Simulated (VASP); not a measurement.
# NaH (P6_3/mmc) in VASP: a series of runs, part 2 of 2

VASP 6.6.1. The steps go on from the part before.

### Step 4. Single point, PBE

The input, INCAR:

```
SYSTEM = NaH
PREC = Accurate ; ENCUT = 500
EDIFF = 1E-6 ; ISMEAR = 0
SIGMA = 0.01 ; LREAL = .FALSE.
LASPH = .TRUE. ; NELM = 120
ALGO = Normal ; ISIF = 2
LWAVE = .FALSE. ; LCHARG = .TRUE.
GGA = PE ; LELF = .TRUE.
LVHAR = .TRUE. ; NBANDS = 16
GGA_COMPAT = .FALSE.
```

The input, KPOINTS:

```
regular mesh
0
G
  6 6 2
  0 0 0
```

The input, POSCAR:

```
NaH
1.0
    3.9532815480      0.0000000000      0.0000000000
   -1.9766407740      3.4236422489      0.0000000000
    0.0000000000      0.0000000000      4.8282923038
Na H
2 2
Direct
    0.3333333333      0.6666666667     -0.0624996820
    0.6666666667      0.3333333333      0.4375003180
    0.3333333333      0.6666666667      0.4374996820
    0.6666666667      0.3333333333      0.9374996820
```

Started as:

```sh
> cat potpaw_PBE.64/Na_pv/POTCAR potpaw_PBE.64/H/POTCAR > POTCAR
> mpirun -np 1 vasp_std > vasp.out
```

Run time: 22 s. Hardware: 1 thread of Intel Xeon 8259CL, shared host; peak memory 0.17 GiB.

The run converged. Its results:

```
Free energy            : -10.0726 eV
Pressure               : 0.3 GPa
Band gap on the k mesh : 3.33 eV (least direct gap 4.24 eV)
```

Levels at points of the mesh, in eV from the valence-band top:
```
           k point  band 5  band 6  band 7  band 8  band 9  band 10  band 11  band 12
(0.00, 0.00, 0.00)  -22.24  -22.22   -3.34   -0.02    4.91     7.97    10.30    10.30
(0.50, 0.00, 0.00)  -22.24  -22.23   -1.51   -0.61    3.87     7.54     7.61     7.84
(0.00, 0.00, 0.50)  -22.25  -22.25   -2.02   -2.02    6.94     6.94    11.07    11.07
(0.50, 0.00, 0.50)  -22.23  -22.23   -0.82   -0.82    3.96     3.96     8.51     8.51
```

Caveat: the k points lie up to 0.65 Å⁻¹ apart; the structure was generated, so it needn't be the stable form of NaH.

### Step 5. Single point, PBEsol

The input, INCAR:

```
SYSTEM = NaH
PREC = Accurate
ENCUT = 500
EDIFF = 1E-6
ISMEAR = 0
SIGMA = 0.01
LREAL = .FALSE.
LASPH = .TRUE.
NELM = 120
ALGO = Normal
ISIF = 2
LWAVE = .FALSE.
LCHARG = .FALSE.
GGA = PS
NBANDS = 16
GGA_COMPAT = .FALSE.
```

The input, KPOINTS:

```
regular mesh
0
G
  6 6 4
  0 0 0
```

POSCAR is that of step 4.

Started as:

```sh
> cat potpaw_PBE.64/Na_pv/POTCAR potpaw_PBE.64/H/POTCAR > POTCAR
> mpirun -np 1 vasp_std > vasp.out
```

Run time: 29 s. Hardware: 1 thread of Intel Xeon 8259CL, shared host; peak memory 0.17 GiB.

The run converged. Its results:

- Free energy: -10.0256 eV
- Pressure: -0.1 GPa
- Band gap on the k mesh: 3.07 eV (least direct gap 4.02 eV)

Stress tensor (GPa, compression positive):
```
-0.16  0.00  0.00
 0.00 -0.16  0.00
 0.00  0.00 -0.07
```

Levels at points of the mesh, in eV from the valence-band top:
```tsv
k point	band 5	band 6	band 7	band 8	band 9	band 10	band 11	band 12
(0.00, 0.00, 0.00)	-22.15	-22.13	-3.44	-0.02	4.68	7.83	10.13	10.13
(0.50, 0.00, 0.00)	-22.15	-22.14	-1.56	-0.66	3.67	7.35	7.49	7.66
(0.00, 0.00, 0.50)	-22.16	-22.16	-2.10	-2.10	6.82	6.82	10.90	10.90
(0.50, 0.00, 0.50)	-22.14	-22.14	-0.86	-0.86	3.74	3.74	8.34	8.34
```

Caveat: the structure was generated, so it needn't be the stable form of NaH; the PAW data sets were made with another functional, which shifts forces and pressure a little. A k mesh can miss the band edges.

### Step 6. Single point, r2SCAN

POSCAR is that of step 5.

The input, INCAR.step1:

```
PREC = Accurate
ENCUT = 550
ISMEAR = 0
SIGMA = 0.01
LREAL = False
LASPH = True
NELM = 120
NBANDS = 16
GGA = PE
ALGO = Normal
EDIFF = 1E-5
LWAVE = True
LCHARG = False
GGA_COMPAT = False
```

The input, INCAR.step2:

```
PREC = Accurate
ENCUT = 550
EDIFF = 1E-6
ISMEAR = 0
SIGMA = 0.01
LREAL = False
LASPH = True
NELM = 120
ALGO = Normal
ISIF = 2
LWAVE = False
LCHARG = False
METAGGA = R2SCAN
LMIXTAU = True
NBANDS = 16
ISTART = 1
GGA_COMPAT = False
```

The input, KPOINTS:

```
regular mesh
0
Gamma
  6 6 4
```

Potentials or basis: VASP PAW PBE potentials, release 64 (Na_pv, H).

Started as:

```sh
> cat potpaw_PBE.64/Na_pv/POTCAR potpaw_PBE.64/H/POTCAR > POTCAR
> cp INCAR.step1 INCAR
> mpirun -np 1 vasp_std > vasp.out
> cp INCAR.step2 INCAR
> mpirun -np 1 vasp_std > vasp.out
```

OUTCAR:

```text
PREC = Accurate
   ENCUT = 550
   EDIFF = 1E-6
   ISMEAR = 0
   LREAL = False
   LASPH = True
   NELM = 120
   ISIF = 2
   METAGGA = R2SCAN
   ISTART = 1

 ion  position               nearest neighbor table
   1  0.333  0.667  0.938-
   2  0.667  0.333  0.438-
   3  0.333  0.667  0.437-
   4  0.667  0.333  0.937-

  LATTYP: Found a hexagonal cell.
 ALAT       =     3.9532815480
 C/A-ratio  =     1.2213378291

  Lattice vectors:

 A1 = (   3.9532815480,   0.0000000000,   0.0000000000)
 A2 = (  -1.9766407740,   3.4236422489,   0.0000000000)
 A3 = (   0.0000000000,   0.0000000000,   4.8282923038)

Analysis of symmetry for initial positions (statically):
=====================================================================
 Subroutine PRICEL returns:
 Original cell was already a primitive cell.

 Routine SETGRP: Setting up the symmetry group for a
 hexagonal supercell.

 Subroutine GETGRP returns: Found 24 space group operations
 (whereof  6 operations were pure point group operations)
 out of a pool of 24 trial point group operations.

The static configuration has the point symmetry C_3v.
 The point group associated with its full space group is D_6h.

Analysis of symmetry for dynamics (positions and initial velocities):
=====================================================================
 Subroutine PRICEL returns:
 Original cell was already a primitive cell.

 Routine SETGRP: Setting up the symmetry group for a
 hexagonal supercell.

[... 116 lines left out ...]
   NELECT =      16.0000    total number of electrons
   NUPDOWN=      -1.0000    fix difference up-down
   EMIN   =  10.00;   EMAX   =-10.00  energy-range for DOS
   EFERMI =   0.00;   METHOD = LEGACY
   ISMEAR =     0;   SIGMA  =   0.01  broadening in eV -4-tet -1-fermi 0-gaus
   EFERMI_NEDOS =   21; number of points for ismear=-14 and -15
   IALGO  =     38    algorithm
   IMIX   =      4    mixing-type and parameters
     AMIX     =   0.40;   BMIX     =  1.00
     AMIX_MAG =   1.60;   BMIX_MAG =  1.00
  volume/ion in A,a.u.               =      16.34       110.25
  Fermi-wavevector in a.u.,A,eV,Ry     =   1.024161  1.935384 14.271231  1.048906
  Thomas-Fermi vector in A             =   2.157933
   LORBIT       =      0    0 simple, 1 ext, 2 COOP (PROOUT), +10 PAW based schemes
   METAGGA = R2SCAN    functional components
   LHFCALC =     F    Hartree Fock is set to
   AEXX    =    0.0000 exact exchange contribution
   IVDW    =     0    specifies the selected vdW correction
   LEPSILON=     F    determine dielectric tensor
   LRPA    =     F    only Hartree local field effects (RPA)
 non-spin polarized calculation
 Gauss-broadening in eV      SIGMA  =   0.01
  energy-cutoff  :      550.00
  volume of cell :       65.35
 maximum number of plane-waves:      1931
   NGX = 15   NGY = 15   NGZ = 19

 number of electron      16.0000033 magnetization

 Free energy of the ion-electron system (eV)
  ---------------------------------------------------
  ext. energy  EPLUGINS =         0.00000000
  ---------------------------------------------------
  free energy    TOTEN  =       -15.05663030 eV

  energy without entropy =      -15.05663030  energy(sigma->0) =      -15.05663030

 E-fermi :  -1.6503     XC(G=0):  -7.4668

 val. band max:       -1.7543108688   @ k =   0.1667   0.0000   0.0000
 cond. band min:       1.9249319541   @ k =   0.3333   0.3333   0.0000
 fundamental gap:      3.6792428228
 Fermi energy:        -1.6503230345

 k-point     1 :       0.0000    0.0000    0.0000
  band No.  band energies     occupation
      1     -24.8395      2.00000
      2     -24.8024      2.00000
      3     -24.8024      2.00000
      4     -24.7758      2.00000
      5     -24.7758      2.00000
      6     -24.7581      2.00000
[... 376 lines left out ...]
      3     -24.8000      2.00000
      4     -24.8000      2.00000
      5     -24.7650      2.00000
      6     -24.7650      2.00000
[... 8 lines left out ...]
     15      13.3861      0.00000
     16      13.3861      0.00000

------------------------ aborting loop because EDIFF is reached ----------------------------------------

  FORCE on cell =-STRESS in cart. coord.  units (eV):
  Direction    XX          YY          ZZ          XY          YZ          ZX
  --------------------------------------------------------------------------------------
  -------------------------------------------------------------------------------------
  Total       -0.0411996     -0.0411996     -0.0831819      0.0000000      0.0000000      0.0000000
  in kB       -1.0100978     -1.0100978     -2.0393871      0.0000000      0.0000000      0.0000000
  external PRESSURE =      -1.3531943 kB  Pullay stress =       0.0000000 kB

 VOLUME and BASIS-vectors are now :
 -----------------------------------------------------------------------------
  energy-cutoff  :      550.00
  volume of cell :       65.35
      direct lattice vectors                 reciprocal lattice vectors
     3.953281548  0.000000000  0.000000000     0.252954410  0.146043296  0.000000000
    -1.976640774  3.423642249  0.000000000     0.000000000  0.292086593  0.000000000
     0.000000000  0.000000000  4.828292304     0.000000000  0.000000000  0.207112564

 POSITION                                       TOTAL-FORCE (eV/Angst)
 -----------------------------------------------------------------------------------
     -0.00000      2.28243      4.52653         0.000000      0.000000      0.000000
      1.97664      1.14121      2.11238        -0.000000      0.000000      0.000000
     -0.00000      2.28243      2.11238        -0.000000     -0.000000     -0.000000
      1.97664      1.14121      4.52652         0.000000     -0.000000     -0.000000
 -----------------------------------------------------------------------------------
    total drift:                               -0.000000      0.000000      0.000247

  FREE ENERGIE OF THE ION-ELECTRON SYSTEM (eV)
  ---------------------------------------------------
  free  energy   TOTEN  =       -15.0566302953 eV

  energy  without entropy=      -15.0566302953  energy(sigma->0) =      -15.05663030
```

It took 2.7 min on 1 thread of Intel Xeon 8259CL, shared host; peak memory 0.19 GiB.

What came out:

```
Free energy            : -15.0566 eV
Pressure               : -0.1 GPa
Band gap on the k mesh : 3.68 eV (least direct gap 4.57 eV)
```

Stress tensor (GPa, compression positive):
```
-0.10  0.00  0.00
 0.00 -0.10  0.00
 0.00  0.00 -0.20
```

Caveat: the structure was generated, so it needn't be the stable form of NaH; the PAW data sets were made with another functional, which shifts forces and pressure a little. A k mesh can miss the band edges.

### Step 7. The runs side by side

| level | potentials or basis | k mesh | cutoff (eV) | gap on the mesh (eV) | pressure (GPa) |
| --- | --- | --- | --- | --- | --- |
| LDA | VASP PAW LDA potentials, release 64 (Na_pv, H) | 3 × 3 × 2 | 500 | 3.00 | -1.4 |
| PBEsol | VASP PAW PBE potentials, release 64 (Na_pv, H) | 6 × 6 × 2 | 500 | 3.07 | -0.1 |
| PBE | VASP PAW PBE potentials, release 64 (Na_pv, H) | 6 × 6 × 2 | 500 | 3.33 | 0.3 |
| PBEsol | VASP PAW PBE potentials, release 64 (Na_pv, H) | 6 × 6 × 4 | 500 | 3.07 | -0.1 |
| r2SCAN | VASP PAW PBE potentials, release 64 (Na_pv, H) | 6 × 6 × 4 | 550 | 3.68 | -0.1 |

Alike in all rows: task single point; no spin polarisation; cell as given; smearing gaussian 0.01 eV.

Caveats: some runs use coarse meshes; the structure was generated, so it needn't be the stable form of NaH; the PAW data sets were made with another functional, which shifts forces and pressure a little (at least some runs).

Total energies depend on the potentials used, so only differences within one code and one set of settings carry meaning.
